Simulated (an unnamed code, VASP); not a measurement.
## Two plane-wave programs on CaAl2Si6O16

Contents of INCAR:

```
ALGO = Normal ; EDIFF = 1E-8
ENCUT = 910 ; GGA = PS
GGA_COMPAT = False ; ISIF = 2
ISMEAR = -1 ; LASPH = True
LCHARG = False ; LEFG = True
LREAL = Auto ; LWAVE = False
NBANDS = 86 ; NELM = 120
PREC = Accurate ; SIGMA = 0.02
```

File KPOINTS:

```
k-points
0
Gamma
  5 3 3
```

Contents of POSCAR:

```
CaAl2Si6O16
1.0
    4.9871966514      0.0000000000      0.0000000000
    0.2595624035      8.5822183559      0.0000000000
    0.1170193079      0.1126598214      8.8061190751
Ca Al Si O
1 2 6 16
Direct
    0.8321070000      0.9612530000      0.5079010000
    0.6080970000      0.6702480000      0.6841260000
    0.8519720000      0.8259890000      0.1848650000
    0.8990350000      0.1965730000      0.1758900000
    0.5954430000      0.3038290000      0.6639270000
    0.4143420000      0.3321320000      0.3360950000
    0.0993980000      0.1647590000      0.8277960000
    0.3640320000      0.6985360000      0.3572920000
    0.1141850000      0.8094740000      0.8428050000
    0.9856290000      0.8029550000      0.0087870000
    0.5016820000      0.7671390000      0.5115780000
    0.3354250000      0.2825960000      0.7768850000
    0.1573530000      0.2368430000      0.2800040000
    0.2241550000      0.9896390000      0.8072250000
    0.3256860000      0.5085690000      0.3790680000
    0.7983680000      0.0277620000      0.2344860000
    0.7039180000      0.4754230000      0.6605340000
    0.8439080000      0.1762780000      0.7068730000
    0.6561930000      0.3252660000      0.2091080000
    0.5197610000      0.2372860000      0.4926190000
    0.9838360000      0.2051500000      0.9963630000
    0.0661910000      0.7828800000      0.3432310000
    0.3587580000      0.6871640000      0.8200040000
    0.5521540000      0.7332630000      0.2126840000
    0.8833740000      0.7918520000      0.7117400000
```

Input for the unnamed code:

```yaml
crystal:
  lattice:
    - [4.9871966514, 0.0, 0.0]
    - [0.2595624035, 8.5822183559, 0.0]
    - [0.1170193079, 0.1126598214, 8.8061190751]
  atoms:
    - { symbol: Ca, position: [0.832107, 0.961253, 0.507901] }
    - { symbol: Al, position: [0.608097, 0.670248, 0.684126] }
    - { symbol: Al, position: [0.851972, 0.825989, 0.184865] }
    - { symbol: Si, position: [0.899035, 0.196573, 0.17589] }
    - { symbol: Si, position: [0.595443, 0.303829, 0.663927] }
    - { symbol: Si, position: [0.414342, 0.332132, 0.336095] }
    - { symbol: Si, position: [0.099398, 0.164759, 0.827796] }
    - { symbol: Si, position: [0.364032, 0.698536, 0.357292] }
    - { symbol: Si, position: [0.114185, 0.809474, 0.842805] }
    - { symbol: O, position: [0.985629, 0.802955, 0.008787] }
    - { symbol: O, position: [0.501682, 0.767139, 0.511578] }
    - { symbol: O, position: [0.335425, 0.282596, 0.776885] }
    - { symbol: O, position: [0.157353, 0.236843, 0.280004] }
    - { symbol: O, position: [0.224155, 0.989639, 0.807225] }
    - { symbol: O, position: [0.325686, 0.508569, 0.379068] }
    - { symbol: O, position: [0.798368, 0.027762, 0.234486] }
    - { symbol: O, position: [0.703918, 0.475423, 0.660534] }
    - { symbol: O, position: [0.843908, 0.176278, 0.706873] }
    - { symbol: O, position: [0.656193, 0.325266, 0.209108] }
    - { symbol: O, position: [0.519761, 0.237286, 0.492619] }
    - { symbol: O, position: [0.983836, 0.20515, 0.996363] }
    - { symbol: O, position: [0.066191, 0.78288, 0.343231] }
    - { symbol: O, position: [0.358758, 0.687164, 0.820004] }
    - { symbol: O, position: [0.552154, 0.733263, 0.212684] }
    - { symbol: O, position: [0.883374, 0.791852, 0.71174] }
kpoints:
  mp_grid: { grid: [5, 3, 3] }
scf:
  occupations: { method: fermi_dirac, width: 0.02 }
  n_extra_bands: 4
hamiltonian:
  xc: pbesol
  pseudopotentials: { kind: paw }
output:
  forces: true
  stress: true
  populations: true
  efg:
    quadrupole_moments_barn: { Ca: -0.0408, Al: 0.1466, O: -0.02558 }
    contact_densities: true
  write_density: true
  write_potential: true
  elf: true
  volumetric_format: npy
```

Alike in both runs: task electric field gradients; functional PBEsol; k mesh 5 × 3 × 3; occupations fermi-dirac, width 0.02 eV; no spin polarisation.

|  | VASP | unnamed code |
| --- | --- | --- |
| version | VASP 6.6.1 | unnamed code |
| potentials or method | VASP PAW PBE potentials, release 64 (Ca_sv, Al, Si, O_h) | plane-wave PAW, scalar-relativistic |
| plane-wave cutoff (eV) | 910 | 420 |
| valence electrons in the cell | 136 | 136 |

```csv
,VASP,unnamed code,unnamed code less VASP
gap on the k mesh at the Fermi level (eV),4.50,4.50,-0.001
rms of the force components (eV/Å),0.050,0.066,+0.0159
size of Vzz on the site where it differs most (V/Å²),69.6,74.7,+5.08
```

VASP's potentials were made for PBE, not for PBEsol. Atom by atom the forces differ by 0.020 eV/Å (rms over components).

Noted on VASP's run: the cutoff is under 1.25 times that of the potentials, so the pressure is a little rough.

Run times:

- unnamed code: 155 s of wall time on 1 thread of an Arm Neoverse V1, started by `dft run input.yaml --threads 1 --pin off --max-ram 2560MiB --backend cpu --events-out ev --progress --plain --runs-dir out`.

Each run was timed once on a host shared with other jobs, which can slow it. A run may also have computed things that aren't shown. The unnamed code was a development build. These times show the scale of the cost.
